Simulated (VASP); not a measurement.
Set up this calculation in VASP 6.6.1, as the native input.

| Item | Value |
| --- | --- |
| Task | single point |
| Functional | LDA |
| Potentials or basis | VASP PAW LDA potentials, release 64 (Fe) |
| Cutoff | 520 eV |
| k mesh | 17 × 17 × 5 |
| Occupations | fermi-dirac, width 0.1 eV |
| Spin | no spin polarisation |
| Dipole correction | no |
| Further INCAR settings | ALGO = Normal; EDIFF = 1e-06; NBANDS = 24 |

The structure of Fe lies in POSCAR:

```
Fe
1.0
    2.4894978662      0.0000000000      0.0000000000
   -1.2447489331      2.1559683948      0.0000000000
    0.0000000000      0.0000000000      8.0121345064
Fe
4
Direct
    1.0000000000      0.0000000000      0.0000000000
    1.0000000000      0.0000000000      0.5000000000
    0.3333333333      0.6666666667      0.2500000000
    0.6666666667      0.3333333333      0.7500000000
```

This isn't the form of Fe at room conditions, which is bcc.

The input as run:

INCAR

```
PREC = Accurate
ENCUT = 520
EDIFF = 1E-6
ISMEAR = -1
SIGMA = 0.1
LREAL = False
LASPH = True
NELM = 60
ALGO = Normal
ISIF = 2
LWAVE = False
LCHARG = False
GGA = CA
NBANDS = 24
```

KPOINTS

```
regular mesh
0
Gamma
  17 17 5
```

Potentials or basis: VASP PAW LDA potentials, release 64 (Fe).

Launch:

```sh
$ cat potpaw_LDA.64/Fe/POTCAR > POTCAR
$ mpirun -np 1 vasp_std > vasp.out
```

It gave:

- Pressure: -30.1 GPa
- Band gap on the k mesh: zero (bands 16 and 17 overlap by 1.60 eV)

Caveat: the cell stands under tension; the run has no spin polarisation.

It took 120 s on 1 thread of Intel Xeon 8259CL (shared host), peak memory 0.19 GiB.
